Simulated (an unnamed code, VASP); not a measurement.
## HfSiO4 in VASP and in the unnamed code

```
CELL_PARAMETERS angstrom
3.30985 0.00000 0.00000
0.00000 3.30985 0.00000
0.00000 0.00000 5.74003
ATOMIC_POSITIONS crystal
Hf 0.50000 0.50000 0.50000
Si 0.00000 0.00000 0.00000
O 0.00000 0.00000 0.71859
O 0.00000 0.00000 0.28141
O 0.50000 0.00000 0.00000
O 0.00000 0.50000 0.00000
```

Change from the starting cell: species swapped into the AlTlF4 type (P4/mmm, No. 123).

Alike in both runs: task relaxation of cell and atoms; functional PBE; k mesh 6 × 6 × 4; occupations gaussian, width 0.1 eV; no spin polarisation.

|  | VASP | unnamed code |
| --- | --- | --- |
| version | VASP 6.6.1 | unnamed code |
| potentials or method | VASP PAW PBE potentials, release 64 (Hf_pv, Si, O) | scalar-relativistic, plane waves, PAW |
| plane-wave cutoff (eV) | 600 | 420 |
| valence electrons in the cell | 38 | 54 |

```csv
,VASP,unnamed code,unnamed code less VASP
"gap on the k mesh at the Fermi level, each at its own relaxed structure (eV)",none,none,-
relaxed volume (Å³/atom),10.57,10.63,+0.059
relaxed length of the cell vector where the two differ most in proportion (Å),3.199,3.206,+0.0074
```

A gap of «none» marks a metal or a gap that the smearing closes. VASP's potentials hold 38 valence electrons a cell and the unnamed code's 54, so a difference there can come from the potentials and not from the codes.

Spin-orbit coupling is off throughout.

Time and hardware:

- unnamed code: 69 s of wall time on 1 thread of an Intel Xeon Platinum 8259CL (Skylake/Cascade Lake), started by `dft run input.yaml --threads 1 --pin off --max-ram 2560MiB --backend cpu --events-out ev --progress --plain --runs-dir out`.

Each time is that of a single run on a host shared with other jobs, which can slow it. The unnamed code's time covers its whole relaxation, of 11 steps. The unnamed code was a development build.
